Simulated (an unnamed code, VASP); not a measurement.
## Zn in VASP and in the unnamed code

```
Zn
1.0
     5.38867    0.00000    0.00000
    -2.69434    4.66673    0.00000
     0.00000    0.00000    4.17045
Zn
6
Direct
  0.65198 0.82599 0.25000
  0.17401 0.34802 0.25000
  0.82599 0.17401 0.75000
  0.34802 0.17401 0.75000
  0.82599 0.65198 0.75000
  0.17401 0.82599 0.25000
```

Alike in both runs: functional PBE; k mesh 6 × 6 × 4; occupations gaussian, width 0.1 eV; no spin polarisation.

The unnamed code relaxed the structure, and its values are those at the end. VASP's run is a single point on that final structure, the one shown.

|  | VASP | unnamed code |
| --- | --- | --- |
| version | VASP 6.6.1 | unnamed code |
| potentials or method | VASP PAW PBE potentials, release 64 (Zn), cutoff 520 eV | scalar-relativistic, plane waves, PAW |
| valence electrons in the cell | 72 | 72 |

|  | VASP | unnamed code | unnamed code less VASP |
| --- | --- | --- | --- |
| gap on the k mesh at the Fermi level (eV) | none | none | - |
| pressure (GPa) | 0.3 | 0.0 | -0.28 |
| rms of the force components (eV/Å) | 0.002 | 0.003 | +0.0011 |

A gap of «none» marks a metal or a gap that the smearing closes. The functional is the same, so the differences come from potentials, cutoffs and numerics.

The k mesh is coarse, so the values compare programs but aren't converged.

Run times:

|  | VASP | unnamed code |
| --- | --- | --- |
| wall time | not given | 39 s |
| run on | 1 core | 2 threads |
| processor | Intel Xeon 8259CL | Intel Xeon at 2.5 GHz (Skylake/Cascade Lake) |
| launch command | `mpirun -np 1 vasp_std > vasp.out` | `dft run input.yaml --threads 2 --pin off --max-ram 5120MiB --backend cpu --events-out ev --progress --plain --runs-dir out` |

Each run was timed once on a shared host, so it is rough. The unnamed code's time covers its whole relaxation, of 5 steps. The unnamed code was a development build.
